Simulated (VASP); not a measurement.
Wanted: the native input for a VASP 6.6.1 run.

```yaml
Task: single point
Functional: PBE
Dispersion: D3(BJ)
Potentials_or_basis: VASP PAW PBE potentials, release 64 (Cu, I)
Cutoff: 520 eV
k_mesh: 7 × 7 × 7
Occupations: gaussian, width 0.01 eV
Spin: no spin polarisation
Dipole_correction: no
k_mesh_for_the_DOS: 11 × 11 × 11
Occupations_for_the_DOS: tetrahedron
Further_INCAR_settings: ALGO = Normal; EDIFF = 1e-06; NBANDS = 16
```

CuI:

```xyz
2
Lattice="0.0000 3.0315 3.0315 3.0315 0.0000 3.0315 3.0315 3.0315 0.0000" Properties=species:S:1:pos:R:3 pbc="T T T"
Cu    1.5157    1.5157    1.5157
I     0.0000    0.0000    0.0000
```

One way to write it, as run:

POSCAR

```
CuI
1.0
    0.0000000000      3.0315000000      3.0315000000
    3.0315000000      0.0000000000      3.0315000000
    3.0315000000      3.0315000000      0.0000000000
Cu I
1 1
Direct
    0.2500000000      0.2500000000      0.2500000000
    0.0000000000      0.0000000000      0.0000000000
```

INCAR.step1

```
SYSTEM = CuI
ALGO = Normal
EDIFF = 1E-6
ENCUT = 520
GGA = PE
GGA_COMPAT = .False.
ISIF = 2
ISMEAR = 0
IVDW = 12
LASPH = .True.
LCHARG = .True.
LMAXMIX = 4
LORBIT = 11
LREAL = .False.
LWAVE = .False.
NBANDS = 16
NEDOS = 2001
NELM = 120
PREC = Accurate
SIGMA = 0.01
```

KPOINTS.step1

```
k-points
0
Gamma
  7 7 7
  0 0 0
```

INCAR.step2

```
SYSTEM = CuI
ALGO = Normal
EDIFF = 1E-6
ENCUT = 520
GGA = PE
GGA_COMPAT = .False.
ICHARG = 11
ISIF = 2
ISMEAR = -5
IVDW = 12
LASPH = .True.
LCHARG = .False.
LMAXMIX = 4
LORBIT = 10
LREAL = .False.
LWAVE = .False.
NBANDS = 16
NEDOS = 2001
NELM = 120
PREC = Accurate
SIGMA = 0.01
```

KPOINTS.step2

```
k-points
0
Gamma
  11 11 11
  0 0 0
```

Potentials or basis: VASP PAW PBE potentials, release 64 (Cu, I).

Command:

```bash
$ cat potpaw_PBE.64/Cu/POTCAR potpaw_PBE.64/I/POTCAR > POTCAR
$ cp INCAR.step1 INCAR
$ cp KPOINTS.step1 KPOINTS
$ mpirun -np 1 vasp_std > vasp.out
$ cp INCAR.step2 INCAR
$ cp KPOINTS.step2 KPOINTS
$ mpirun -np 1 vasp_std > vasp.out
```

Results of the run:

```json
{"Valence electrons inside the program's atomic spheres": "Cu 9.92; I 4.31", "Dispersion energy per atom": "-0.342 eV"}
```

Run time: 69 s on 1 thread of Intel Xeon 8259CL (shared host), peak memory 0.21 GiB.
